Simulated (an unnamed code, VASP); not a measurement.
# One calculation of Sc2S, two programs

File INCAR:

```
PREC = Accurate
ENCUT = 520
EDIFF = 1E-6
ISMEAR = -1
SIGMA = 0.05
LREAL = False
LASPH = True
NELM = 60
ALGO = Normal
ISIF = 2
LWAVE = False
LCHARG = True
GGA = PE
LELF = True
LVHAR = True
NBANDS = 21
```

The input KPOINTS:

```
Automatic mesh
0
Gamma
  12 12 12
```

POSCAR

```
Sc2S
1.0
    1.6200059144     -0.9353108507      4.7716134632
    0.0000000000      1.8706217016      4.7716134631
   -1.6200059144     -0.9353108507      4.7716134632
S Sc
1 2
Direct
    0.0000000000      0.0000000000      0.0000000000
    0.2376131740      0.2376131740      0.2376131740
    0.7623868260      0.7623868260      0.7623868260
```

Input for the unnamed code:

```yaml
crystal:
  lattice:
    - [1.6200059144, -0.9353108507, 4.7716134632]
    - [0.0, 1.8706217016, 4.7716134631]
    - [-1.6200059144, -0.9353108507, 4.7716134632]
  atoms:
    - { symbol: S, position: [0.0, 0.0, 0.0] }
    - { symbol: Sc, position: [0.237613174, 0.237613174, 0.237613174] }
    - { symbol: Sc, position: [0.762386826, 0.762386826, 0.762386826] }
kpoints:
  mp_grid: { grid: [12, 12, 12] }
  band_path:
    path:
      - [0.0, 0.0, 0.0]
      - [0.5, 0.5, 0.5]
      - [0.8077185801, 0.1922814199, 0.5]
      - [0.5, -0.1922814199, 0.1922814199]
      - [0.5, 0.0, 0.0]
      - [0.0, 0.0, 0.0]
      - [0.3461407099, -0.3461407099, 0.0]
      - [0.6538592901, 0.0, 0.3461407099]
      - [0.5, 0.0, 0.5]
    npoints: 8
scf:
  occupations: { method: fermi_dirac, width: 0.05 }
hamiltonian:
  xc: pbe
  pseudopotentials: { kind: all_electron, lapw: { basis_error: 0.0005 } }
output:
  forces: true
  stress: true
  eigenvalues: true
  populations: true
```

Change from the starting cell: volume scaled by 0.7, LAPW.

Alike in both runs: task single point; functional PBE; k mesh 12 × 12 × 12; occupations fermi-dirac, width 0.05 eV; no spin polarisation.

```csv
,VASP,unnamed code
version,VASP 6.6.1,unnamed code
potentials or method,"VASP PAW PBE potentials, release 64 (S, Sc_sv), cutoff 520 eV","all-electron LAPW, scalar-relativistic"
```

VASP gave:

* pressure (GPa): 48.7
* traceless stress, the component that is largest in VASP (GPa): -0.07
* rms of the force components (eV/Å): 0.029

Task: What did the unnamed code give for the same quantities?

Result: Pressure (GPa): 48.1; traceless stress, the component that is largest in VASP (GPa): -0.06; rms of the force components (eV/Å): 0.003.

Atom by atom the forces differ by 0.026 eV/Å (rms over components). Both programs put the cell under a high pressure, so it lies far from rest at this level. The unnamed code ran all-electron here, and VASP with PAW potentials.

How long it took:

|  | unnamed code | VASP |
| --- | --- | --- |
| wall time | 60 s | not given |
| run on | 1 thread | 1 core |
| processor | Intel Xeon Platinum 8375C (Ice Lake) | virtual AMD Turin |
| launch command | `dft run input.yaml --threads 1 --pin off --max-ram 3072MiB --backend cpu --events-out ev --progress --plain --runs-dir out` | `mpirun -np 1 vasp_std > vasp.out` |

Each time is that of a single run on a shared host, so it is rough. A time includes anything else that the run computed. The unnamed code was a development build. These times show the scale of the cost.
